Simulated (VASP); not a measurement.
Set up this calculation in VASP 6.6.1, as the native input.

```
Task                               : single point
Functional                         : HSE06
Potentials or basis                : VASP PAW PBE potentials, release 64 (Sr_sv, Ti_sv, O)
Cutoff                             : 520 eV
k mesh                             : 4 × 4 × 4
Occupations                        : gaussian, width 0.01 eV
Spin                               : no spin polarisation
Dipole correction                  : no
Grid for exact exchange (PRECFOCK) : Fast
Further INCAR settings             : ALGO = Normal; EDIFF = 1e-07; NBANDS = 28
Share of exact exchange            : 0.25
Screening parameter                : 0.2079 1/Å
```

SrTiO3:

```
CELL_PARAMETERS angstrom
3.86778 0.00000 0.00000
0.00000 3.86778 0.00000
0.00000 0.00000 3.86778
ATOMIC_POSITIONS crystal
Sr 0.00000 0.00000 0.00000
Ti 0.50000 0.50000 0.50000
O 0.50000 0.50000 0.00000
O 0.50000 0.00000 0.50000
O 0.00000 0.50000 0.50000
```

This cell differs from its parent crystal: strain -1.0%.

One way to write it, as run:

POSCAR

```
SrTiO3
1.0
    3.8677829865      0.0000000000      0.0000000000
    0.0000000000      3.8677829865      0.0000000000
    0.0000000000      0.0000000000      3.8677829865
Sr Ti O
1 1 3
Direct
    0.0000000000      0.0000000000      0.0000000000
    0.5000000000      0.5000000000      0.5000000000
    0.5000000000      0.5000000000      0.0000000000
    0.5000000000      0.0000000000      0.5000000000
    0.0000000000      0.5000000000      0.5000000000
```

INCAR.step1

```
SYSTEM = SrTiO3
PREC = Accurate
ENCUT = 520
EDIFF = 1E-5
ISMEAR = 0
SIGMA = 0.01
LREAL = .FALSE.
LASPH = .TRUE.
NELM = 80
ALGO = Normal
ISIF = 2
LWAVE = .TRUE.
GGA = PE
NBANDS = 28
```

INCAR.step2

```
SYSTEM = SrTiO3
PREC = Accurate
ENCUT = 520
EDIFF = 1E-7
ISMEAR = 0
SIGMA = 0.01
LREAL = .FALSE.
LASPH = .TRUE.
NELM = 80
ALGO = Normal
ISIF = 2
LWAVE = .FALSE.
LCHARG = .TRUE.
GGA = PE
LHFCALC = .TRUE.
HFSCREEN = 0.2079
PRECFOCK = Fast
LELF = .TRUE.
LVHAR = .TRUE.
ISTART = 1
NBANDS = 28
```

KPOINTS

```
regular mesh
0
G
  4 4 4
  0 0 0
```

Potentials or basis: VASP PAW PBE potentials, release 64 (Sr_sv, Ti_sv, O).

Command:

```sh
$ cat potpaw_PBE.64/Sr_sv/POTCAR potpaw_PBE.64/Ti_sv/POTCAR potpaw_PBE.64/O/POTCAR > POTCAR
$ cp INCAR.step1 INCAR
$ mpirun -np 1 vasp_std > vasp.out
$ cp INCAR.step2 INCAR
$ mpirun -np 1 vasp_std > vasp.out
```

Results of the run:

| Quantity | Value |
| --- | --- |
| Pressure | 4.9 GPa |
| Band gap on the k mesh | 3.36 eV (least direct gap 3.73 eV) |

Caveat: the cell differs from its parent crystal (strain -1.0%); the cell stands under pressure; the PAW data sets were made with another functional, which shifts forces and pressure a little.

Run time: 14 min on 1 thread of Intel(R) Xeon(R) Platinum 8488C (Sapphire Rapids), on a shared host, peak memory 0.28 GiB.
